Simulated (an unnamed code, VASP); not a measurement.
## SnSe2: VASP beside the unnamed code

File POSCAR:

```
SnSe2
1.0
    3.7599060900      0.0000000000      0.0000000000
   -1.8799530450      3.2561741898      0.0000000000
    0.0000000000      0.0000000000     30.5319178408
Sn Se
1 2
Direct
    0.3333333333      0.6666666667      0.2947734907
    0.6666666667      0.3333333333      0.3505996290
    0.6666666667      0.3333333333      0.2389473524
```

Contents of INCAR.step1:

```
PREC = Accurate
ENCUT = 520
EDIFF = 1E-5
ISMEAR = -1
SIGMA = 0.02
LREAL = False
LASPH = True
NELM = 100
ALGO = Normal
ISIF = 2
LWAVE = True
LCHARG = False
LDIPOL = True
IDIPOL = 3
DIPOL = 0.5 0.5 0.295
GGA = PE
NBANDS = 20
```

The input INCAR.step2:

```
PREC = Accurate
ENCUT = 520
EDIFF = 1E-7
ISMEAR = -1
SIGMA = 0.02
LREAL = False
LASPH = True
NELM = 100
ALGO = Normal
ISIF = 2
LWAVE = False
LCHARG = False
LDIPOL = True
IDIPOL = 3
DIPOL = 0.5 0.5 0.295
GGA = PE
LHFCALC = True
HFSCREEN = 0.2079
PRECFOCK = Normal
ISTART = 1
NBANDS = 20
```

The input KPOINTS:

```
Automatic mesh
0
Gamma
  6 6 1
```

Input for the unnamed code:

```yaml
crystal:
  lattice:
    - [3.75990609, 0.0, 0.0]
    - [-1.879953045, 3.2561741898, 0.0]
    - [0.0, 0.0, 30.5319178408]
  atoms:
    - { symbol: Sn, position: [0.3333333333, 0.6666666667, 0.2947734907] }
    - { symbol: Se, position: [0.6666666667, 0.3333333333, 0.350599629] }
    - { symbol: Se, position: [0.6666666667, 0.3333333333, 0.2389473524] }
  periodic: [true, true, false]
kpoints:
  mp_grid: { grid: [6, 6, 1] }
  band_path:
    path:
      - [0.0, 0.0, 0.0]
      - [0.5, 0.0, 0.0]
      - [0.3333333333, 0.3333333333, 0.0]
      - [0.0, 0.5, 0.0]
    npoints: 1
hamiltonian:
  xc: hse06
scf:
  occupations: { method: fermi_dirac, width: 0.02 }
  n_extra_bands: 4
output:
  forces: true
  stress: true
  eigenvalues: true
```

Alike in both runs: task single point; functional HSE06; k mesh 6 × 6 × 1; occupations fermi-dirac, width 0.02 eV; no spin polarisation.

|  | VASP | unnamed code |
| --- | --- | --- |
| version | VASP 6.6.1 | unnamed code |
| potentials or method | VASP PAW PBE potentials, release 64 (Sn_d, Se) | plane waves, PAW |
| plane-wave cutoff (eV) | 520 | 420 |
| valence electrons in the cell | 26 | 46 |

|  | VASP | unnamed code | unnamed code less VASP |
| --- | --- | --- | --- |
| rms of the force components (eV/Å) | 0.097 | 0.091 | -0.0063 |

Atom by atom the forces differ by 0.006 eV/Å (rms over components). VASP's potentials hold 26 valence electrons a cell and the unnamed code's 46, so a difference there can come from the potentials and not from the codes. The unnamed code's warnings: stress exchange threshold loose, stress scf threshold loose.

Time and hardware:

|  | VASP | unnamed code |
| --- | --- | --- |
| wall time | not given | 150 s |
| run on | 1 core | 4 threads |
| processor | Intel Xeon Platinum 8259CL (Skylake/Cascade Lake) | Arm Neoverse V2 |
| launch command | `mpirun -np 1 vasp_std > vasp.out` | `dft run input.yaml --threads 4 --pin off --max-ram 5529MiB --backend cpu --events-out ev --progress --plain --runs-dir out` |

Each run was timed once on a host shared with other jobs, which can slow it. A time includes anything else that the run computed. The unnamed code was a development build.
